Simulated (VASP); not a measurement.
# Ge (Fd-3m) in VASP: single point with PBE

Aim: the single point of Ge with PBE.

All numbers are computed with VASP 6.6.1; they aren't measurements. Logs are shortened: lines on timing, memory, paths and dates and some standing lists are left out, and cuts for length are marked.

## 1. The cell of the first run

Symmetry: Fd-3m, No. 227, cubic system. The conventional cell has a = 5.762 Å, b = 5.762 Å, c = 5.762 Å, α = 90.00°, β = 90.00°, γ = 90.00°. Ge (site symmetry -43m) has 4 Ge at 2.49 Å within 3.3 Å.

## 2. Single point, PBE

Contents of INCAR:

```
PREC = Accurate ; ENCUT = 500
EDIFF = 1E-6 ; ISMEAR = 0
SIGMA = 0.1 ; LREAL = False
LASPH = True ; NELM = 120
ALGO = Normal ; ISIF = 2
LWAVE = False ; LCHARG = False
GGA = PE ; NBANDS = 21
GGA_COMPAT = False
```

Contents of KPOINTS:

```
Automatic mesh
0
Gamma
  12 12 12
```

Contents of POSCAR:

```
Ge
1.0
    0.0000000000      2.8807770181      2.8807770181
    2.8807770181      0.0000000000      2.8807770181
    2.8807770181      2.8807770181      0.0000000000
Ge
2
Direct
    0.0000000000      0.0000000000      0.0000000000
    0.2500000000      0.2500000000      0.2500000000
```

Potentials or basis: VASP PAW PBE potentials, release 64 (Ge_d).

Run with:

```console
$ cat potpaw_PBE.64/Ge_d/POTCAR > POTCAR
$ mpirun -np 1 vasp_std > vasp.out
```

OUTCAR:

```text
PREC = Accurate
   ENCUT = 500
   EDIFF = 1E-6
   ISMEAR = 0
   LREAL = False
   LASPH = True
   NELM = 120
   ISIF = 2
   GGA = PE

 ion  position               nearest neighbor table
   1  0.000  0.000  0.000-   2 2.49   2 2.49   2 2.49   2 2.49
   2  0.250  0.250  0.250-   1 2.49   1 2.49   1 2.49   1 2.49

  LATTYP: Found a face centered cubic cell.
 ALAT       =     5.7615540362

  Lattice vectors:

 A1 = (   0.0000000000,   2.8807770181,   2.8807770181)
 A2 = (   2.8807770181,   0.0000000000,   2.8807770181)
 A3 = (   2.8807770181,   2.8807770181,   0.0000000000)

Analysis of symmetry for initial positions (statically):
=====================================================================
 Subroutine PRICEL returns:
 Original cell was already a primitive cell.

 Routine SETGRP: Setting up the symmetry group for a
 face centered cubic supercell.

 Subroutine GETGRP returns: Found 48 space group operations
 (whereof 24 operations were pure point group operations)
 out of a pool of 48 trial point group operations.

The static configuration has the point symmetry T_d .
 The point group associated with its full space group is O_h .

Analysis of symmetry for dynamics (positions and initial velocities):
=====================================================================
 Subroutine PRICEL returns:
 Original cell was already a primitive cell.

 Routine SETGRP: Setting up the symmetry group for a
 face centered cubic supercell.

 Subroutine GETGRP returns: Found 48 space group operations
 (whereof 24 operations were pure point group operations)
 out of a pool of 48 trial point group operations.

The dynamic configuration has the point symmetry T_d .
 The point group associated with its full space group is O_h .

 Subroutine INISYM returns: Found 48 space group operations
 (whereof 24 operations are pure point group operations),
 and found     1 'primitive' translations

----------------------------------------------------------------------------------------

                                     Primitive cell

  volume of cell :      47.8144

  direct lattice vectors                    reciprocal lattice vectors
     0.000000000  2.880777018  2.880777018    -0.173564284  0.173564284  0.173564284
[... 80 lines left out ...]
   ISPIN  =      1    spin polarized calculation?
   LNONCOLLINEAR =      F non collinear calculations
   LSORBIT =      F    spin-orbit coupling
   LASPH  =      T    aspherical Exc in radial PAW
   ENCUT  =  500.0 eV  36.75 Ry    6.06 a.u.   7.43  7.43  7.43*2*pi/ulx,y,z
   NELM   =    120;   NELMIN=  2; NELMDL= -5     # of ELM steps
   EDIFF  = 0.1E-05   stopping-criterion for ELM
   LREAL  =      F    real-space projection
   EDIFFG = 0.1E-04   stopping-criterion for IOM
   NSW    =      0    number of steps for IOM
   IBRION =     -1    ionic relax: 0-MD 1-quasi-New 2-CG
   NFREE  =      0    steps in history (QN), initial steepest desc. (CG)
   ISIF   =      2    stress and relaxation
   ISYM   =      2    0-nonsym 1-usesym 2-fastsym
   POTIM  = 0.5000    time-step for ionic-motion
   TEBEG  =    0.0;   TEEND  =   0.0 temperature during run
   PSTRESS=    0.0 pullay stress
   NELECT =      28.0000    total number of electrons
   NUPDOWN=      -1.0000    fix difference up-down
   EMIN   =  10.00;   EMAX   =-10.00  energy-range for DOS
   EFERMI =   0.00;   METHOD = LEGACY
   ISMEAR =     0;   SIGMA  =   0.10  broadening in eV -4-tet -1-fermi 0-gaus
   EFERMI_NEDOS =   21; number of points for ismear=-14 and -15
   IALGO  =     38    algorithm
   IMIX   =      4    mixing-type and parameters
     AMIX     =   0.40;   BMIX     =  1.00
     AMIX_MAG =   1.60;   BMIX_MAG =  1.00
  volume/ion in A,a.u.               =      23.91       161.33
  Fermi-wavevector in a.u.,A,eV,Ry     =   1.369645  2.588253 25.523524  1.875926
  Thomas-Fermi vector in A             =   2.495501
   LORBIT       =      0    0 simple, 1 ext, 2 COOP (PROOUT), +10 PAW based schemes
   GGA     = PE    functional components
   LHFCALC =     F    Hartree Fock is set to
   AEXX    =    0.0000 exact exchange contribution
   IVDW    =     0    specifies the selected vdW correction
   LEPSILON=     F    determine dielectric tensor
   LRPA    =     F    only Hartree local field effects (RPA)
 non-spin polarized calculation
 Gauss-broadening in eV      SIGMA  =   0.10
  energy-cutoff  :      500.00
  volume of cell :       47.81
 maximum number of plane-waves:      1243
 NGX is ok and might be reduce to    30

 number of electron      27.9999979 magnetization

 Free energy of the ion-electron system (eV)
  ---------------------------------------------------
  ext. energy  EPLUGINS =         0.00000000
  ---------------------------------------------------
  free energy    TOTEN  =        -9.03577238 eV

  energy without entropy =       -9.03532690  energy(sigma->0) =       -9.03554964

 E-fermi :   4.4544     XC(G=0):  -9.6690

 val. band max:        4.3209618034   @ k =   0.0833   0.0000   0.0000
 cond. band min:       4.4752801979   @ k =   0.0000   0.0000   0.0000
 fundamental gap:      0.1543183946
 Fermi energy:         4.4544220684

 k-point     1 :       0.0000    0.0000    0.0000
  band No.  band energies     occupation
      1     -20.2709      2.00000
      2     -20.2709      2.00000
      3     -20.2709      2.00000
      4     -20.2388      2.00000
      5     -20.2388      2.00000
      6     -20.0559      2.00000
[... 565 lines left out ...]
     20      13.9710      0.00000
     21      14.5845      0.00000

 [... further k-points ...]

------------------------ aborting loop because EDIFF is reached ----------------------------------------

  FORCE on cell =-STRESS in cart. coord.  units (eV):
  Direction    XX          YY          ZZ          XY          YZ          ZX
  --------------------------------------------------------------------------------------
  -------------------------------------------------------------------------------------
  Total       -0.0351546     -0.0351546     -0.0351546      0.0000000      0.0000000      0.0000000
  in kB       -1.1779704     -1.1779704     -1.1779704      0.0000000      0.0000000      0.0000000
  external PRESSURE =      -1.1779704 kB  Pullay stress =       0.0000000 kB

 VOLUME and BASIS-vectors are now :
 -----------------------------------------------------------------------------
  energy-cutoff  :      500.00
  volume of cell :       47.81
      direct lattice vectors                 reciprocal lattice vectors
     0.000000000  2.880777018  2.880777018    -0.173564284  0.173564284  0.173564284
     2.880777018  0.000000000  2.880777018     0.173564284 -0.173564284  0.173564284
     2.880777018  2.880777018  0.000000000     0.173564284  0.173564284 -0.173564284

 POSITION                                       TOTAL-FORCE (eV/Angst)
 -----------------------------------------------------------------------------------
      0.00000      0.00000      0.00000         0.000000      0.000000      0.000000
      1.44039      1.44039      1.44039        -0.000000     -0.000000     -0.000000
 -----------------------------------------------------------------------------------
    total drift:                                0.000000     -0.000000      0.000000

  FREE ENERGIE OF THE ION-ELECTRON SYSTEM (eV)
  ---------------------------------------------------
  free  energy   TOTEN  =        -9.0357723776 eV

  energy  without entropy=       -9.0353268987  energy(sigma->0) =       -9.03554964
```

OSZICAR:

```text
N       E                     dE             d eps       ncg     rms          rms(c)
DAV:   1     0.188336675260E+03    0.18834E+03   -0.14152E+04  3311   0.348E+03
DAV:   2     0.186765224960E+02   -0.16966E+03   -0.16469E+03  3029   0.617E+02
DAV:   3    -0.817218304404E+01   -0.26849E+02   -0.26664E+02  3479   0.142E+02
DAV:   4    -0.909137259525E+01   -0.91919E+00   -0.91830E+00  3424   0.307E+01
DAV:   5    -0.910679968937E+01   -0.15427E-01   -0.15427E-01  3427   0.442E+00    0.297E+00
DAV:   6    -0.905932897298E+01    0.47471E-01   -0.19269E-02  3705   0.148E+00    0.176E+00
DAV:   7    -0.903395431883E+01    0.25375E-01   -0.41257E-02  3228   0.193E+00    0.144E-01
DAV:   8    -0.903557759631E+01   -0.16233E-02   -0.57269E-03  3409   0.978E-01    0.408E-02
DAV:   9    -0.903574054561E+01   -0.16295E-03   -0.24579E-04  3423   0.222E-01    0.154E-02
DAV:  10    -0.903577019876E+01   -0.29653E-04   -0.50598E-05  3920   0.665E-02    0.569E-03
DAV:  11    -0.903577244730E+01   -0.22485E-05   -0.71176E-06  3782   0.440E-02    0.166E-03
DAV:  12    -0.903577237757E+01    0.69732E-07   -0.44038E-07  2137   0.137E-02
   1 F= -.90357724E+01 E0= -.90355496E+01  d E =-.445479E-03
```

stdout:

```text
POSCAR found type information on POSCAR Ge
 POSCAR found :  1 types and       2 ions
 scaLAPACK will be used
 LDA part: xc-table for (Slater+PW92), standard interpolation
 POSCAR, INCAR and KPOINTS ok, starting setup
 FFT: planning ... GRIDC
 FFT: planning ... GRID_SOFT
 FFT: planning ... GRID
 WAVECAR not read
 entering main loop
```

It took 57 s on 1 thread of Intel Xeon (Emerald Rapids), shared host; peak memory 0.2 GiB.

Results:

| Item | Value |
| --- | --- |
| Free energy | -9.0358 eV |
| Pressure | -0.1 GPa |
| Band gap on the k mesh | zero (filled and empty bands touch) |

Levels at points of the mesh, in eV from the Fermi level:
```csv
k point,band 10,band 11,band 12,band 13,band 14,band 15,band 16,band 17,band 18,band 19
"(0.00, 0.00, 0.00)",-24.50,-12.35,-0.43,0.02,0.02,0.02,2.55,2.55,2.55,6.32
"(0.50, 0.00, 0.00)",-24.48,-10.39,-7.34,-1.30,-1.30,0.04,3.74,3.74,7.12,10.25
"(0.50, 0.50, 0.00)",-24.46,-8.67,-8.67,-2.87,-2.87,0.84,0.84,9.09,9.09,11.10
```

Caveat: semilocal functionals underestimate gaps, and a narrow one can read as zero.

The gap in the log of VASP goes by the Fermi energy; the results here count the filled bands.